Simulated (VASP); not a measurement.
# K (P6/mmm) in VASP: further runs

K is run at these levels: r2SCAN; tasks: single point.

All numbers are computed with VASP 6.6.1; they aren't measurements. Logs are shortened: lines on timing, memory, paths and dates and some standing lists are left out, and cuts for length are marked.

## Step 1: The cell of the first run

It takes space group P6/mmm (No. 191, hexagonal). The conventional cell has a = 7.441 Å, b = 7.441 Å, c = 4.423 Å, α = 90.00°, β = 90.00°, γ = 120.00°. K (site symmetry 6/mmm) has 14 K at 4.42 to 4.83 Å within 5.8 Å. Within 5.6 Å of K (site symmetry -6m2) lie 11 K at 4.30 to 4.83 Å.

This isn't the form of K at room conditions, which is bcc.

## Step 2: Single point, r2SCAN (70.70 Å³/atom)

Input file POSCAR:

```
K
1.0
    7.4411983015      0.0000000000      0.0000000000
   -3.7205991508      6.4442667637      0.0000000000
    0.0000000000      0.0000000000      4.4227766197
K
3
Direct
    1.0000000000      1.0000000000      1.0000000000
    0.3333333333      0.6666666667      0.5000000000
    0.6666666667      0.3333333333      0.5000000000
```

Input file INCAR.step1:

```
PREC = Accurate
ENCUT = 550
ISMEAR = -1
SIGMA = 0.1
LREAL = False
LASPH = True
NELM = 120
NBANDS = 20
GGA = PE
ALGO = Normal
EDIFF = 1E-5
LWAVE = True
LCHARG = False
GGA_COMPAT = False
```

Input file INCAR.step2:

```
PREC = Accurate
ENCUT = 550
EDIFF = 1E-6
ISMEAR = -1
SIGMA = 0.1
LREAL = False
LASPH = True
NELM = 120
ALGO = Normal
ISIF = 2
LWAVE = False
LCHARG = False
METAGGA = R2SCAN
LMIXTAU = True
NBANDS = 20
ISTART = 1
GGA_COMPAT = False
```

Input file KPOINTS:

```
Automatic mesh
0
Gamma
  6 6 8
```

Potentials or basis: VASP PAW PBE potentials, release 64 (K_sv).

Command:

```
> cat potpaw_PBE.64/K_sv/POTCAR > POTCAR
> cp INCAR.step1 INCAR
> mpirun -np 1 vasp_std > vasp.out
> cp INCAR.step2 INCAR
> mpirun -np 1 vasp_std > vasp.out
```

OUTCAR:

```text
PREC = Accurate
   ENCUT = 550
   EDIFF = 1E-6
   ISMEAR = -1
   LREAL = False
   LASPH = True
   NELM = 120
   ISIF = 2
   METAGGA = R2SCAN
   ISTART = 1

 ion  position               nearest neighbor table
   1  0.000  0.000  0.000-
   2  0.333  0.667  0.500-
   3  0.667  0.333  0.500-

  LATTYP: Found a hexagonal cell.
 ALAT       =     7.4411983015
 C/A-ratio  =     0.5943634937

  Lattice vectors:

 A1 = (   7.4411983015,   0.0000000000,   0.0000000000)
 A2 = (  -3.7205991508,   6.4442667637,   0.0000000000)
 A3 = (   0.0000000000,   0.0000000000,   4.4227766197)

Analysis of symmetry for initial positions (statically):
=====================================================================
 Subroutine PRICEL returns:
 Original cell was already a primitive cell.

 Routine SETGRP: Setting up the symmetry group for a
 hexagonal supercell.

 Subroutine GETGRP returns: Found 24 space group operations
 (whereof 24 operations were pure point group operations)
 out of a pool of 24 trial point group operations.

The static configuration has the point symmetry D_6h.

Analysis of symmetry for dynamics (positions and initial velocities):
=====================================================================
 Subroutine PRICEL returns:
 Original cell was already a primitive cell.

 Routine SETGRP: Setting up the symmetry group for a
 hexagonal supercell.

 Subroutine GETGRP returns: Found 24 space group operations
 (whereof 24 operations were pure point group operations)
 out of a pool of 24 trial point group operations.

The dynamic configuration has the point symmetry D_6h.

 Subroutine INISYM returns: Found 24 space group operations
 (whereof 24 operations are pure point group operations),
 and found     1 'primitive' translations

----------------------------------------------------------------------------------------

                                     Primitive cell

  volume of cell :     212.0857

  direct lattice vectors                    reciprocal lattice vectors
     7.441198302  0.000000000  0.000000000     0.134386958  0.077588346  0.000000000
    -3.720599151  6.444266764  0.000000000     0.000000000  0.155176692  0.000000000
     0.000000000  0.000000000  4.422776620     0.000000000  0.000000000  0.226102308

  length of vectors
     7.441198302  7.441198302  4.422776620     0.155176692  0.155176692  0.226102308

  position of ions in fractional coordinates (direct lattice)
     0.000000000  0.000000000  0.000000000
     0.333333333  0.666666667  0.500000000
     0.666666667  0.333333333  0.500000000

  ion indices of the primitive-cell ions
   primitive index   ion index
                 1           1
                 2           2
                 3           3

----------------------------------------------------------------------------------------

 KPOINTS: Automatic mesh

Automatic generation of k-mesh.
 Grid dimensions read from file:
 generate k-points for:    6    6    8

 Generating k-lattice:

  Cartesian coordinates                     Fractional coordinates (reciprocal lattice)
     0.022397826  0.012931391  0.000000000     0.166666667  0.000000000  0.000000000
     0.000000000  0.025862782  0.000000000     0.000000000  0.166666667  0.000000000
     0.000000000  0.000000000  0.028262788     0.000000000  0.000000000  0.125000000

  Length of vectors
     0.025862782  0.025862782  0.028262788

  Shift w.r.t. Gamma in fractional coordinates (k-lattice)
     0.000000000  0.000000000  0.000000000

 Subroutine IBZKPT returns following result:
 ===========================================

 Found     35 irreducible k-points:

 Following reciprocal coordinates:
            Coordinates               Weight
  0.000000  0.000000  0.000000      1.000000
  0.166667  0.000000  0.000000      6.000000
  0.333333 -0.000000  0.000000      6.000000
  0.500000  0.000000  0.000000      3.000000
  0.166667  0.166667  0.000000      6.000000
  0.333333  0.166667  0.000000     12.000000
[... 16 lines left out ...]
  0.166667  0.000000  0.375000     12.000000
  0.333333 -0.000000  0.375000     12.000000
 [... further k-points ...]
   k-points           NKPTS =     35   k-points in BZ     NKDIM =     35   number of bands    NBANDS=     20
   number of dos      NEDOS =    301   number of ions     NIONS =      3
   total plane-waves  NPLWV = 129600
   dimension x,y,z NGX =    60 NGY =   60 NGZ =   36
   dimension x,y,z NGXF=   120 NGYF=  120 NGZF=   72
   ions per type =               3
   NGX,Y,Z   is equivalent  to a cutoff of  13.40, 13.40, 13.53 a.u.
   NGXF,Y,Z  is equivalent  to a cutoff of  26.81, 26.81, 27.06 a.u.
 SYSTEM =  unknown system
   PREC   = accura    normal or accurate (medium, high low for compatibility)
   ISTART =      1    job   : 0-new  1-cont  2-samecut
   ICHARG =      0    charge: 1-file 2-atom 10-const
   ISPIN  =      1    spin polarized calculation?
   LNONCOLLINEAR =      F non collinear calculations
   LSORBIT =      F    spin-orbit coupling
   LASPH  =      T    aspherical Exc in radial PAW
   ENCUT  =  550.0 eV  40.42 Ry    6.36 a.u.  14.23 14.23  8.46*2*pi/ulx,y,z
   NELM   =    120;   NELMIN=  2; NELMDL=  0     # of ELM steps
   EDIFF  = 0.1E-05   stopping-criterion for ELM
   LREAL  =      F    real-space projection
   EDIFFG = 0.1E-04   stopping-criterion for IOM
   NSW    =      0    number of steps for IOM
   IBRION =     -1    ionic relax: 0-MD 1-quasi-New 2-CG
   NFREE  =      0    steps in history (QN), initial steepest desc. (CG)
   ISIF   =      2    stress and relaxation
   ISYM   =      2    0-nonsym 1-usesym 2-fastsym
   POTIM  = 0.5000    time-step for ionic-motion
   TEBEG  =    0.0;   TEEND  =   0.0 temperature during run
   PSTRESS=    0.0 pullay stress
   NELECT =      27.0000    total number of electrons
   NUPDOWN=      -1.0000    fix difference up-down
   EMIN   =  10.00;   EMAX   =-10.00  energy-range for DOS
   EFERMI =   0.00;   METHOD = LEGACY
   ISMEAR =    -1;   SIGMA  =   0.10  broadening in eV -4-tet -1-fermi 0-gaus
   EFERMI_NEDOS =   21; number of points for ismear=-14 and -15
   IALGO  =     38    algorithm
   IMIX   =      4    mixing-type and parameters
     AMIX     =   0.40;   BMIX     =  1.00
     AMIX_MAG =   1.60;   BMIX_MAG =  1.00
  volume/ion in A,a.u.               =      70.70       477.07
  Fermi-wavevector in a.u.,A,eV,Ry     =   0.823554  1.556292  9.228040  0.678242
  Thomas-Fermi vector in A             =   1.935085
   LORBIT       =      0    0 simple, 1 ext, 2 COOP (PROOUT), +10 PAW based schemes
   METAGGA = R2SCAN    functional components
   LHFCALC =     F    Hartree Fock is set to
   AEXX    =    0.0000 exact exchange contribution
   IVDW    =     0    specifies the selected vdW correction
   LEPSILON=     F    determine dielectric tensor
   LRPA    =     F    only Hartree local field effects (RPA)
 non-spin polarized calculation
  energy-cutoff  :      550.00
  volume of cell :      212.09
 maximum number of plane-waves:      6263
 NGX is ok and might be reduce to    60

 number of electron      27.0000000 magnetization

 Free energy of the ion-electron system (eV)
  ---------------------------------------------------
  ext. energy  EPLUGINS =         0.00000000
  ---------------------------------------------------
  free energy    TOTEN  =       -18.02364435 eV

  energy without entropy =      -17.94942633  energy(sigma->0) =      -17.98653534

 E-fermi :   0.0302     XC(G=0):  -6.0070

 val. band max:        0.0081284861   @ k =   0.1667   0.1667   0.0000
 cond. band min:       0.0343840411   @ k =   0.1667   0.1667   0.0000
 fundamental gap:      0.0262555550
 Fermi energy:         0.0302280492

 k-point     1 :       0.0000    0.0000    0.0000
  band No.  band energies     occupation
      1     -33.6651      2.00000
      2     -33.6586      2.00000
      3     -33.5320      2.00000
      4     -16.4019      2.00000
      5     -16.4019      2.00000
      6     -16.3489      2.00000
[... 12 lines left out ...]
     19       2.1041      0.00000
     20       4.3067      0.00000

 k-point     2 :       0.1667    0.0000    0.0000
  band No.  band energies     occupation
      1     -33.6647      2.00000
      2     -33.6590      2.00000
      3     -33.5320      2.00000
      4     -16.4041      2.00000
      5     -16.4000      2.00000
      6     -16.3498      2.00000
[... 12 lines left out ...]
     19       2.6747      0.00000
     20       4.3088      0.00000

 k-point     3 :       0.3333   -0.0000    0.0000
  band No.  band energies     occupation
      1     -33.6637      2.00000
      2     -33.6600      2.00000
      3     -33.5320      2.00000
      4     -16.4081      2.00000
      5     -16.3938      2.00000
      6     -16.3551      2.00000
[... 12 lines left out ...]
     19       3.4025      0.00000
     20       3.8653      0.00000

 k-point     4 :       0.5000    0.0000    0.0000
  band No.  band energies     occupation
      1     -33.6629      2.00000
      2     -33.6608      2.00000
      3     -33.5320      2.00000
      4     -16.4100      2.00000
      5     -16.3883      2.00000
      6     -16.3604      2.00000
[... 12 lines left out ...]
     19       3.4333      0.00000
     20       3.5938      0.00000

 k-point     5 :       0.1667    0.1667    0.0000
  band No.  band energies     occupation
      1     -33.6640      2.00000
      2     -33.6597      2.00000
      3     -33.5320      2.00000
      4     -16.4069      2.00000
      5     -16.3959      2.00000
      6     -16.3539      2.00000
[... 12 lines left out ...]
     19       3.2363      0.00000
     20       3.9910      0.00000
[... 353 lines left out ...]
      6     -16.3720      2.00000
[... 12 lines left out ...]
     19       3.0352      0.00000
     20       3.0352      0.00000

 k-point    22 :       0.0000    0.0000    0.3750
  band No.  band energies     occupation
      1     -33.6625      2.00000
      2     -33.6562      2.00000
      3     -33.5294      2.00000
      4     -16.3950      2.00000
      5     -16.3950      2.00000
      6     -16.3948      2.00000
[... 12 lines left out ...]
     19       3.4769      0.00000
     20       3.4772      0.00000

 k-point    23 :       0.1667    0.0000    0.3750
  band No.  band energies     occupation
      1     -33.6622      2.00000
      2     -33.6566      2.00000
      3     -33.5294      2.00000
      4     -16.3964      2.00000
      5     -16.3942      2.00000
      6     -16.3926      2.00000
[... 12 lines left out ...]
     19       3.1104      0.00000
     20       3.3749      0.00000

 k-point    24 :       0.3333   -0.0000    0.3750
  band No.  band energies     occupation
      1     -33.6612      2.00000
      2     -33.6575      2.00000
      3     -33.5294      2.00000
      4     -16.3990      2.00000
      5     -16.3925      2.00000
      6     -16.3873      2.00000
[... 12 lines left out ...]
     19       2.5195      0.00000
     20       3.4245      0.00000

 [... further k-points ...]

------------------------ aborting loop because EDIFF is reached ----------------------------------------

  FORCE on cell =-STRESS in cart. coord.  units (eV):
  Direction    XX          YY          ZZ          XY          YZ          ZX
  --------------------------------------------------------------------------------------
  -------------------------------------------------------------------------------------
  Total        0.4280336      0.4280336      0.4150826     -0.0000000     -0.0000000     -0.0000000
  in kB        3.2335308      3.2335308      3.1356945     -0.0000000     -0.0000000     -0.0000000
  external PRESSURE =       3.2009187 kB  Pullay stress =       0.0000000 kB

 VOLUME and BASIS-vectors are now :
 -----------------------------------------------------------------------------
  energy-cutoff  :      550.00
  volume of cell :      212.09
      direct lattice vectors                 reciprocal lattice vectors
     7.441198302  0.000000000  0.000000000     0.134386958  0.077588346  0.000000000
    -3.720599151  6.444266764  0.000000000     0.000000000  0.155176692  0.000000000
     0.000000000  0.000000000  4.422776620     0.000000000  0.000000000  0.226102308

 POSITION                                       TOTAL-FORCE (eV/Angst)
 -----------------------------------------------------------------------------------
      0.00000      0.00000      0.00000        -0.000000      0.000000      0.000000
     -0.00000      4.29618      2.21139         0.000000      0.000000      0.000000
      3.72060      2.14809      2.21139         0.000000     -0.000000     -0.000000
 -----------------------------------------------------------------------------------
    total drift:                                0.000000     -0.000000      0.000000

  FREE ENERGIE OF THE ION-ELECTRON SYSTEM (eV)
  ---------------------------------------------------
  free  energy   TOTEN  =       -18.0236443539 eV

  energy  without entropy=      -17.9494263321  energy(sigma->0) =      -17.98653534
```

Wall time 20 min (1 thread of Oxide Virtual Turin-like, shared host); peak memory 0.4 GiB.

Results:

```yaml
Free_energy: -18.0236 eV
Pressure: 0.3 GPa
Band_gap_on_the_k_mesh: zero (an odd number of electrons rules out a gap without spin polarisation)
```

Caveat: the PAW data sets were made with another functional, which shifts forces and pressure a little.

## Step 3: Single point, r2SCAN (73.77 Å³/atom)

This run uses another cell than the first one, of 73.77 Å³/atom.

Input file POSCAR:

```
K
1.0
    7.5475154984      0.0000000000      0.0000000000
   -3.7737577492      6.5363401571      0.0000000000
    0.0000000000      0.0000000000      4.4859676803
K
3
Direct
    1.0000000000      1.0000000000      1.0000000000
    0.3333333333      0.6666666667      0.5000000000
    0.6666666667      0.3333333333      0.5000000000
```

Input file INCAR.step1:

```
ALGO     = Normal         # electronic algorithm
EDIFF    = 1E-5           # SCF threshold, eV
ENCUT    = 550            # plane-wave cutoff, eV
GGA      = PE             # functional
GGA_COMPAT= False        
ISMEAR   = -1             # smearing method
LASPH    = True           # aspherical terms in the spheres
LCHARG   = False          # write CHGCAR
LREAL    = False          # projectors in reciprocal space
LWAVE    = True           # write WAVECAR
NBANDS   = 20             # bands
NELM     = 120            # most SCF steps
PREC     = Accurate       # precision mode
SIGMA    = 0.1            # smearing width, eV
```

Input file INCAR.step2:

```
ALGO     = Normal         # electronic algorithm
EDIFF    = 1E-6           # SCF threshold, eV
ENCUT    = 550            # plane-wave cutoff, eV
GGA_COMPAT= False        
ISIF     = 2              # what is computed and relaxed
ISMEAR   = -1             # smearing method
ISTART   = 1            
LASPH    = True           # aspherical terms in the spheres
LCHARG   = False          # write CHGCAR
LMIXTAU  = True         
LREAL    = False          # projectors in reciprocal space
LWAVE    = False          # write WAVECAR
METAGGA  = R2SCAN         # meta-GGA
NBANDS   = 20             # bands
NELM     = 120            # most SCF steps
PREC     = Accurate       # precision mode
SIGMA    = 0.1            # smearing width, eV
```

Input file KPOINTS:

```
k-points
0
Gamma
  6 6 8
```

Potentials or basis: VASP PAW PBE potentials, release 64 (K_sv).

Command:

```
> cat potpaw_PBE.64/K_sv/POTCAR > POTCAR
> cp INCAR.step1 INCAR
> mpirun -np 1 vasp_std > vasp.out
> cp INCAR.step2 INCAR
> mpirun -np 1 vasp_std > vasp.out
```

Run time: 22 min. Hardware: 1 thread of Oxide Virtual Turin-like, shared host; peak memory 0.4 GiB.

It converged, with:

| Quantity | Value |
| --- | --- |
| Free energy | -18.0381 eV |
| Pressure | 0.1 GPa |
| Band gap on the k mesh | zero (an odd number of electrons rules out a gap without spin polarisation) |

Levels at points of the mesh, in eV from the Fermi level:
| k point | band 11 | band 12 | band 13 | band 14 | band 15 | band 16 |
| --- | --- | --- | --- | --- | --- | --- |
| (0.00, 0.00, 0.00) | -16.29 | -16.28 | -2.30 | 1.15 | 1.15 | 1.18 |
| (0.50, 0.00, 0.00) | -16.29 | -16.28 | -1.27 | -1.26 | 0.53 | 0.58 |
| (0.00, 0.00, 0.50) | -16.29 | -16.29 | -0.20 | -0.18 | 1.91 | 1.91 |
| (0.50, 0.00, 0.50) | -16.29 | -16.29 | 0.55 | 0.63 | 0.69 | 0.72 |

Caveat: the PAW data sets were made with another functional, which shifts forces and pressure a little.

The gap in the log of VASP goes by the Fermi energy; the results here count the filled bands.